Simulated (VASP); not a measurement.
# TiH5 (F-43m) in VASP: relaxation of cell and atoms with PBE

Aim: the relaxation of cell and atoms of TiH5 with PBE.

Everything below comes from runs of VASP 6.6.1. Logs are shortened: lines on timing, memory, paths and dates and some standing lists are left out, and cuts for length are marked.

### 1 The cell of the first run

It takes space group F-43m (No. 216, cubic). Conventional cell: a = 5.900 Å, b = 5.900 Å, c = 5.900 Å, α = 90.00°, β = 90.00°, γ = 90.00°. Ti (site symmetry -43m) has 16 H at 2.45 to 2.55 Å within 3.2 Å. H (site symmetry 3m) has 9 H at 2.09 to 2.45 Å and 3 Ti at 2.45 Å within 2.8 Å. H (site symmetry -43m) has 12 H at 2.45 Å and 4 Ti at 2.55 Å within 3.2 Å.

The cell was built from a structure type or drawn by symmetry, and may not be a known phase.

### 2 Relaxation of cell and atoms, PBE

Contents of INCAR:

```
SYSTEM = TiH5
PREC     = Accurate       ! precision mode
ENCUT    = 500            ! plane-wave cutoff, eV
EDIFF    = 1E-7           ! SCF threshold, eV
ISMEAR   = 0              ! smearing method
SIGMA    = 0.2            ! smearing width, eV
LREAL    = .False.        ! projectors in reciprocal space
LASPH    = .True.         ! aspherical terms in the spheres
NELM     = 120            ! most SCF steps
ALGO     = Normal         ! electronic algorithm
ISIF     = 3              ! what is computed and relaxed
LWAVE    = .False.        ! write WAVECAR
LCHARG   = .False.        ! write CHGCAR
GGA      = PE             ! functional
IBRION   = 2              ! ionic algorithm
NSW      = 36             ! ionic steps
EDIFFG   = -0.08          ! ionic threshold
GGA_COMPAT= .False.      
NELMIN   = 4
```

Contents of KPOINTS:

```
regular mesh
0
Gamma
  5 5 5
  0 0 0
```

Contents of POSCAR:

```
TiH5
1.0
    0.0000000000      2.9500862100      2.9500862100
    2.9500862100      0.0000000000      2.9500862100
    2.9500862100      2.9500862100      0.0000000000
Ti H
1 5
Direct
    0.0000000000      0.0000000000      0.0000000000
    0.3750000000      0.3750000000      0.8750000000
    0.3750000000      0.8750000000      0.3750000000
    0.8750000000      0.3750000000      0.3750000000
    0.3750000000      0.3750000000      0.3750000000
    0.7500000000      0.7500000000      0.7500000000
```

Potentials or basis: VASP PAW PBE potentials, release 64 (Ti_sv, H).

On the command line:

```
$ cat potpaw_PBE.64/Ti_sv/POTCAR potpaw_PBE.64/H/POTCAR > POTCAR
$ mpirun -np 1 vasp_std > vasp.out
```

OUTCAR:

```text
SYSTEM = TiH5
   PREC = Accurate
   ENCUT = 500
   EDIFF = 1E-7
   ISMEAR = 0
   LREAL = .False.
   LASPH = .True.
   NELM = 120
   ISIF = 3
   GGA = PE
   IBRION = 2
   NSW = 36
   EDIFFG = -0.08
   NELMIN = 4

 ion  position               nearest neighbor table
   1  0.000  0.000  0.000-
   2  0.375  0.375  0.875-
   3  0.375  0.875  0.375-
   4  0.875  0.375  0.375-
   5  0.375  0.375  0.375-
   6  0.750  0.750  0.750-

  LATTYP: Found a face centered cubic cell.
 ALAT       =     5.9001724200

  Lattice vectors:

 A1 = (   0.0000000000,   2.9500862100,   2.9500862100)
 A2 = (   2.9500862100,   0.0000000000,   2.9500862100)
 A3 = (   2.9500862100,   2.9500862100,   0.0000000000)

Analysis of symmetry for initial positions (statically):
=====================================================================
 Subroutine PRICEL returns:
 Original cell was already a primitive cell.

 Routine SETGRP: Setting up the symmetry group for a
 face centered cubic supercell.

 Subroutine GETGRP returns: Found 24 space group operations
 (whereof 24 operations were pure point group operations)
 out of a pool of 48 trial point group operations.

The static configuration has the point symmetry T_d .

Analysis of symmetry for dynamics (positions and initial velocities):
=====================================================================
 Subroutine PRICEL returns:
 Original cell was already a primitive cell.

 Routine SETGRP: Setting up the symmetry group for a
 face centered cubic supercell.

 Subroutine GETGRP returns: Found 24 space group operations
 (whereof 24 operations were pure point group operations)
 out of a pool of 48 trial point group operations.

The dynamic configuration has the point symmetry T_d .

 Subroutine INISYM returns: Found 24 space group operations
 (whereof 24 operations are pure point group operations),
 and found     1 'primitive' translations

----------------------------------------------------------------------------------------

                                     Primitive cell

  volume of cell :      51.3493

  direct lattice vectors                    reciprocal lattice vectors
     0.000000000  2.950086210  2.950086210    -0.169486572  0.169486572  0.169486572
     2.950086210  0.000000000  2.950086210     0.169486572 -0.169486572  0.169486572
     2.950086210  2.950086210  0.000000000     0.169486572  0.169486572 -0.169486572

  length of vectors
     4.172051928  4.172051928  4.172051928     0.293559355  0.293559355  0.293559355

  position of ions in fractional coordinates (direct lattice)
     0.000000000  0.000000000  0.000000000
     0.375000000  0.375000000  0.875000000
     0.375000000  0.875000000  0.375000000
     0.875000000  0.375000000  0.375000000
     0.375000000  0.375000000  0.375000000
     0.750000000  0.750000000  0.750000000

  ion indices of the primitive-cell ions
   primitive index   ion index
                 1           1
                 2           2
                 3           3
                 4           4
                 5           5
                 6           6

----------------------------------------------------------------------------------------

 KPOINTS: regular mesh

Automatic generation of k-mesh.
 Grid dimensions read from file:
 generate k-points for:    5    5    5

 Generating k-lattice:

  Cartesian coordinates                     Fractional coordinates (reciprocal lattice)
    -0.033897314  0.033897314  0.033897314     0.200000000  0.000000000  0.000000000
     0.033897314 -0.033897314  0.033897314     0.000000000  0.200000000  0.000000000
     0.033897314  0.033897314 -0.033897314     0.000000000  0.000000000  0.200000000

  Length of vectors
     0.058711871  0.058711871  0.058711871

  Shift w.r.t. Gamma in fractional coordinates (k-lattice)
     0.000000000  0.000000000  0.000000000

 Subroutine IBZKPT returns following result:
 ===========================================

 Found     10 irreducible k-points:

 Following reciprocal coordinates:
            Coordinates               Weight
  0.000000  0.000000  0.000000      1.000000
  0.200000  0.000000  0.000000      8.000000
  0.400000  0.000000  0.000000      8.000000
  0.200000  0.200000  0.000000      6.000000
  0.400000  0.200000  0.000000     24.000000
 -0.400000  0.200000  0.000000     24.000000
 -0.200000  0.200000  0.000000     12.000000
  0.400000  0.400000  0.000000      6.000000
 -0.400000  0.400000  0.000000     12.000000
 -0.400000  0.400000  0.200000     24.000000
   k-points           NKPTS =     10   k-points in BZ     NKDIM =     10   number of bands    NBANDS=     12
   number of dos      NEDOS =    301   number of ions     NIONS =      6
   total plane-waves  NPLWV =  27000
   dimension x,y,z NGX =    30 NGY =   30 NGZ =   30
   dimension x,y,z NGXF=    60 NGYF=   60 NGZF=   60
   ions per type =               1   5
   NGX,Y,Z   is equivalent  to a cutoff of  11.95, 11.95, 11.95 a.u.
   NGXF,Y,Z  is equivalent  to a cutoff of  23.91, 23.91, 23.91 a.u.
 SYSTEM =  TiH5
   PREC   = accura    normal or accurate (medium, high low for compatibility)
   ISTART =      0    job   : 0-new  1-cont  2-samecut
   ICHARG =      2    charge: 1-file 2-atom 10-const
   ISPIN  =      1    spin polarized calculation?
   LNONCOLLINEAR =      F non collinear calculations
   LSORBIT =      F    spin-orbit coupling
   LASPH  =      T    aspherical Exc in radial PAW
   ENCUT  =  500.0 eV  36.75 Ry    6.06 a.u.   7.61  7.61  7.61*2*pi/ulx,y,z
   NELM   =    120;   NELMIN=  4; NELMDL= -5     # of ELM steps
   EDIFF  = 0.1E-06   stopping-criterion for ELM
   LREAL  =      F    real-space projection
   EDIFFG = -.8E-01   stopping-criterion for IOM
   NSW    =     36    number of steps for IOM
   IBRION =      2    ionic relax: 0-MD 1-quasi-New 2-CG
   NFREE  =      1    steps in history (QN), initial steepest desc. (CG)
   ISIF   =      3    stress and relaxation
   ISYM   =      2    0-nonsym 1-usesym 2-fastsym
   POTIM  = 0.5000    time-step for ionic-motion
   TEBEG  =    0.0;   TEEND  =   0.0 temperature during run
   PSTRESS=    0.0 pullay stress
   NELECT =      17.0000    total number of electrons
   NUPDOWN=      -1.0000    fix difference up-down
   EMIN   =  10.00;   EMAX   =-10.00  energy-range for DOS
   EFERMI =   0.00;   METHOD = LEGACY
   ISMEAR =     0;   SIGMA  =   0.20  broadening in eV -4-tet -1-fermi 0-gaus
   EFERMI_NEDOS =   21; number of points for ismear=-14 and -15
   IALGO  =     38    algorithm
   IMIX   =      4    mixing-type and parameters
     AMIX     =   0.40;   BMIX     =  1.00
     AMIX_MAG =   1.60;   BMIX_MAG =  1.00
  volume/ion in A,a.u.               =       8.56        57.75
  Fermi-wavevector in a.u.,A,eV,Ry     =   1.132521  2.140155 17.450898  1.282605
  Thomas-Fermi vector in A             =   2.269223
   LORBIT       =      0    0 simple, 1 ext, 2 COOP (PROOUT), +10 PAW based schemes
   GGA     = PE    functional components
   LHFCALC =     F    Hartree Fock is set to
   AEXX    =    0.0000 exact exchange contribution
   IVDW    =     0    specifies the selected vdW correction
   LEPSILON=     F    determine dielectric tensor
   LRPA    =     F    only Hartree local field effects (RPA)
 conjugate gradient relaxation of ions
 non-spin polarized calculation
 Gauss-broadening in eV      SIGMA  =   0.20
  energy-cutoff  :      500.00
  volume of cell :       51.35
 maximum number of plane-waves:      1326
   NGX = 15   NGY = 15   NGZ = 15

--------------------------------------- Ionic step        1  -------------------------------------------

 number of electron      17.0000005 magnetization

 Free energy of the ion-electron system (eV)
  ---------------------------------------------------
  ext. energy  EPLUGINS =         0.00000000
  ---------------------------------------------------
  free energy    TOTEN  =       -19.73883134 eV

  energy without entropy =      -19.69314490  energy(sigma->0) =      -19.71598812

 E-fermi :   1.8907     XC(G=0):  -9.3907

 val. band max:        1.8397948185   @ k =   0.0000   0.0000   0.0000
 cond. band min:       1.9263966082   @ k =  -0.4000   0.4000   0.2000
 fundamental gap:      0.0866017897
 Fermi energy:         1.8907308158

 k-point     1 :       0.0000    0.0000    0.0000
  band No.  band energies     occupation
      1     -56.2573      2.00000
      2     -32.4327      2.00000
      3     -32.4327      2.00000
      4     -32.4327      2.00000
      5      -6.5240      2.00000
      6       1.0832      2.00000
      7       1.0832      2.00000
      8       1.0832      2.00000
      9       1.8398      1.28128
     10       2.2272      0.01736
     11       2.2272      0.01736
     12       4.1092      0.00000
[... 210 lines left out ...]
  energy  without entropy=      -21.4484009086  energy(sigma->0) =      -21.46702746

--------------------------------------- Ionic step        3  -------------------------------------------

 number of electron      16.9999999 magnetization

 E-fermi :  11.8661     XC(G=0): -13.7835

 val. band max:       11.7078991124   @ k =  -0.2000   0.2000   0.0000
 cond. band min:      11.9290444066   @ k =   0.4000   0.0000   0.0000
 fundamental gap:      0.2211452942
 Fermi energy:        11.8660977249

 k-point     1 :       0.0000    0.0000    0.0000
  band No.  band energies     occupation
      1     -44.9000      2.00000
      2     -20.9613      2.00000
      3     -20.9613      2.00000
      4     -20.9613      2.00000
      5      -4.9504      2.00000
      6       8.9824      2.00000
      7       8.9824      2.00000
      8       8.9824      2.00000
      9      11.4881      1.99247
     10      12.7302      0.00000
     11      12.7302      0.00000
     12      17.3568      0.00000
[... 250 lines left out ...]
  energy  without entropy=      -22.7631318101  energy(sigma->0) =      -22.78153801

--------------------------------------- Ionic step        6  -------------------------------------------

 number of electron      17.0000002 magnetization

 Free energy of the ion-electron system (eV)
  ---------------------------------------------------
  ext. energy  EPLUGINS =         0.00000000
  ---------------------------------------------------
  free energy    TOTEN  =       -22.81221767 eV

  energy without entropy =      -22.77533305  energy(sigma->0) =      -22.79377536

 E-fermi :   6.7948     XC(G=0): -11.7279

 val. band max:        6.6195041216   @ k =   0.0000   0.0000   0.0000
 cond. band min:       6.8628587374   @ k =  -0.4000   0.4000   0.2000
 fundamental gap:      0.2433546158
 Fermi energy:         6.7948040225

 k-point     1 :       0.0000    0.0000    0.0000
  band No.  band energies     occupation
      1     -50.6295      2.00000
      2     -26.8277      2.00000
      3     -26.8277      2.00000
      4     -26.8277      2.00000
      5      -6.1454      2.00000
      6       5.0323      2.00000
      7       5.0323      2.00000
      8       5.0323      2.00000
      9       6.6195      1.78486
     10       7.3656      0.00005
     11       7.3656      0.00005
     12      10.6034      0.00000
[... 166 lines left out ...]
  FREE ENERGIE OF THE ION-ELECTRON SYSTEM (eV)
  ---------------------------------------------------
  free  energy   TOTEN  =       -22.8122176722 eV

  energy  without entropy=      -22.7753330535  energy(sigma->0) =      -22.79377536

 reached required accuracy - stopping structural energy minimisation
```

It took 1.9 min on 1 thread of Intel Xeon 8259CL, shared host; peak memory 0.18 GiB.

What came out:

| Property | Result |
| --- | --- |
| Free energy | -22.8122 eV |
| Relaxed volume | 4.81 Å³/atom |
| Relaxed cell | a = 3.443 Å, b = 3.443 Å, c = 3.443 Å, α = 60.00°, β = 60.00°, γ = 60.00° |
| Space group after relaxing (to 0.1 Å) | F-43m (No. 216) |
| Energy gained by relaxing | 512.2 meV/atom |
| Ionic steps | 6 |
| Pressure after relaxing | -0.7 GPa |
| Band gap on the k mesh | zero (an odd number of electrons rules out a gap without spin polarisation) |

The path:
| step | energy change (eV) | largest force (eV/Å) | pressure (GPa) | volume (Å³) |
| --- | --- | --- | --- | --- |
| 1 | 0.0000 | 0.2257 | -27.63 | 51.35 |
| 2 | -1.7468 | 0.1731 | -25.85 | 41.14 |
| 3 | -0.2265 | 0.7448 | 126.64 | 18.80 |
| 4 | -2.8486 | 0.0763 | -15.04 | 33.01 |
| 5 | -3.0611 | 0.0758 | 4.57 | 27.84 |
| 6 | -3.0734 | 0.0377 | -0.67 | 28.86 |

Final structure:
```
Ti H
1.0
     0.00000    2.43467    2.43467
     2.43467    0.00000    2.43467
     2.43467    2.43467    0.00000
Ti H
1 5
Direct
  0.00000 0.00000 0.00000
  0.37294 0.37294 0.88118
  0.37294 0.88118 0.37294
  0.88118 0.37294 0.37294
  0.37294 0.37294 0.37294
  0.75000 0.75000 0.75000
```

Levels at points of the mesh, in eV from the Fermi level:
| k point | band 6 | band 7 | band 8 | band 9 | band 10 | band 11 |
| --- | --- | --- | --- | --- | --- | --- |
| (0.00, 0.00, 0.00) | -1.76 | -1.76 | -1.76 | -0.18 | 0.57 | 0.57 |

Caveat: the k points lie up to 0.45 Å⁻¹ apart in the final cell, too coarse for converged energies and pressures of a metal; the volume moved by over 15 % at a fixed basis, so the end points are rough.
